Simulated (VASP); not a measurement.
Write the native input for VASP 6.6.1 that does the following.

```
Task                    : single point
Functional              : LDA
Potentials or basis     : VASP PAW LDA potentials, release 64 (Ca_sv)
Cutoff                  : 520 eV
k mesh                  : 10 × 10 × 1
Occupations             : fermi-dirac, width 0.08 eV
Spin                    : no spin polarisation
Dipole correction       : yes
k mesh for the DOS      : 15 × 15 × 1
Occupations for the DOS : tetrahedron
Further INCAR settings  : ALGO = Normal; EDIFF = 1e-06; NBANDS = 22
```

Ca, a slab with vacuum:

```
Ca
1.0
     3.77802    0.00000    0.00000
    -1.88901    3.27186    0.00000
     0.00000    0.00000   26.16950
Ca
3
Direct
  0.16667 0.33333 0.38212
  0.50000 0.00000 0.50000
  0.83333 0.66667 0.61788
```

These files were run (other wordings do the same):

POSCAR

```
Ca
1.0
    3.7780212610      0.0000000000      0.0000000000
   -1.8890106305      3.2718623880      0.0000000000
    0.0000000000      0.0000000000     26.1695000000
Ca
3
Direct
    0.1666666665      0.3333333335      0.3821245557
    0.5000000005      0.9999999995      0.4999999996
    0.8333333335      0.6666666665      0.6178754443
```

INCAR.step1

```
SYSTEM = Ca
  PREC = Accurate
  ENCUT = 520
  EDIFF = 1E-6
  ISMEAR = -1
  SIGMA = 0.08
  LREAL = .False.
  LASPH = .True.
  NELM = 100
  ALGO = Normal
  ISIF = 2
  LWAVE = .False.
  LCHARG = .True.
  LDIPOL = .True.
  IDIPOL = 3
  DIPOL = 0.5 0.5 0.500
  NBANDS = 22
```

KPOINTS.step1

```
Automatic mesh
0
Gamma
  10 10 1
  0 0 0
```

INCAR.step2

```
SYSTEM = Ca
  PREC = Accurate
  ENCUT = 520
  EDIFF = 1E-6
  ISMEAR = -5
  SIGMA = 0.08
  LREAL = .False.
  LASPH = .True.
  NELM = 100
  ALGO = Normal
  ISIF = 2
  LWAVE = .False.
  LCHARG = .False.
  LDIPOL = .True.
  IDIPOL = 3
  DIPOL = 0.5 0.5 0.500
  LORBIT = 11
  NBANDS = 22
  NEDOS = 2001
  ICHARG = 11
```

KPOINTS.step2

```
Automatic mesh
0
Gamma
  15 15 1
  0 0 0
```

Potentials or basis: VASP PAW LDA potentials, release 64 (Ca_sv).

Launch:

```sh
$ cat potpaw_LDA.64/Ca_sv/POTCAR > POTCAR
$ cp INCAR.step1 INCAR
$ cp KPOINTS.step1 KPOINTS
$ mpirun -np 1 vasp_std > vasp.out
$ cp INCAR.step2 INCAR
$ cp KPOINTS.step2 KPOINTS
$ mpirun -np 1 vasp_std > vasp.out
```

It gave:

```json
{"Valence electrons inside the program's atomic spheres": "Ca 8.10, 8.12 (each value once)"}
```

Wall time 2.5 min on 1 thread of Intel(R) Xeon(R) 6975P-C (Granite Rapids), with other jobs on the host, peak memory 0.34 GiB.
